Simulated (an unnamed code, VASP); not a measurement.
**Two plane-wave programs on GaN**

```xyz
8
Lattice="4.5304 -0.0608 0.0238 0.0608 -4.6224 0.0105 -0.0238 0.0105 -4.5337" Properties=species:S:1:pos:R:3 pbc="T T T"
Ga    0.0191    0.4363   -0.3521
Ga    2.5351   -2.4855    0.0075
Ga    2.1507    0.1599   -2.2412
Ga    0.0890   -2.2755   -2.1658
N     3.4305   -3.7382   -3.1573
N     1.0070   -1.0264   -3.2599
N     1.4715   -3.7279   -1.0698
N     2.9992   -1.3607   -1.2601
```

Change from the starting cell: all atoms moved at random (sigma 0.22 Å a component), cell strained at random (sigma 0.01).

Alike in both runs: task single point; functional PBE; k mesh 6 × 6 × 6; occupations gaussian, width 0.05 eV; no spin polarisation.

|  | VASP | unnamed code |
| --- | --- | --- |
| version | VASP 6.6.1 | unnamed code |
| potentials or method | VASP PAW PBE potentials, release 64 (Ga_d, N), cutoff 520 eV | scalar-relativistic, plane waves, PAW |
| valence electrons in the cell | 72 | 72 |

|  | VASP | unnamed code | unnamed code less VASP |
| --- | --- | --- | --- |
| gap on the k mesh at the Fermi level (eV) | 0.17 | 0.17 | +0.005 |
| least direct gap on the mesh (eV) | 0.32 | 0.32 | -0.002 |
| pressure (GPa) | 22.4 | 22.8 | +0.40 |
| traceless stress, the component that is largest in VASP (GPa) | -24.02 | -24.62 | -0.598 |
| rms of the force components (eV/Å) | 4.481 | 4.555 | +0.0739 |

Atom by atom the forces differ by 0.082 eV/Å (rms over components). The functional is the same, so the differences come from potentials, cutoffs and numerics.

Run times:

- unnamed code: 23 s of wall time on 2 threads of an Arm Neoverse V2, started by `dft run input.yaml --threads 2 --pin off --max-ram 5120MiB --backend cpu --events-out ev --progress --plain --runs-dir out`.

Each run was timed once on a host shared with other jobs, which can slow it. A run may also have computed things that aren't shown. The unnamed code was a development build. These times show the scale of the cost.
